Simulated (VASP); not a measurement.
Set up this calculation in VASP 6.6.1, as the native input.

```yaml
Task: single point
Functional: PBE
Potentials_or_basis: VASP PAW PBE potentials, release 64 (Sn_d, Te)
Cutoff: 500 eV
k_mesh: 12 × 12 × 12
Occupations: gaussian, width 0.1 eV
Spin: no spin polarisation
Dipole_correction: no
Further_INCAR_settings: ALGO = Normal; EDIFF = 1e-06; NBANDS = 17
```

The structure of SnTe lies in POSCAR:

```
SnTe
1.0
    0.0000000000      3.2049117316      3.2049117316
    3.2049117316      0.0000000000      3.2049117316
    3.2049117316      3.2049117316      0.0000000000
Sn Te
1 1
Direct
    0.0000000000      0.0000000000      0.0000000000
    0.5000000000      0.5000000000      0.5000000000
```

One way to write it, as run:

INCAR

```
PREC = Accurate
ENCUT = 500
EDIFF = 1E-6
ISMEAR = 0
SIGMA = 0.1
LREAL = False
LASPH = True
NELM = 120
ALGO = Normal
ISIF = 2
LWAVE = False
LCHARG = True
GGA = PE
LELF = True
LVHAR = True
NBANDS = 17
GGA_COMPAT = False
```

KPOINTS

```
regular mesh
0
Gamma
  12 12 12
```

Potentials or basis: VASP PAW PBE potentials, release 64 (Sn_d, Te).

Command:

```bash
$ cat potpaw_PBE.64/Sn_d/POTCAR potpaw_PBE.64/Te/POTCAR > POTCAR
$ mpirun -np 1 vasp_std > vasp.out
```

It gave:

| Quantity | Value |
| --- | --- |
| Pressure | -0.1 GPa |
| Band gap on the k mesh | 0.05 eV |

Caveat: semilocal functionals underestimate gaps, and a narrow one can read as zero; spin-orbit coupling is left out, which moves the levels of the heavy elements.

Wall time 59 s on 1 thread of Intel Xeon 8481C (shared host), peak memory 0.25 GiB.
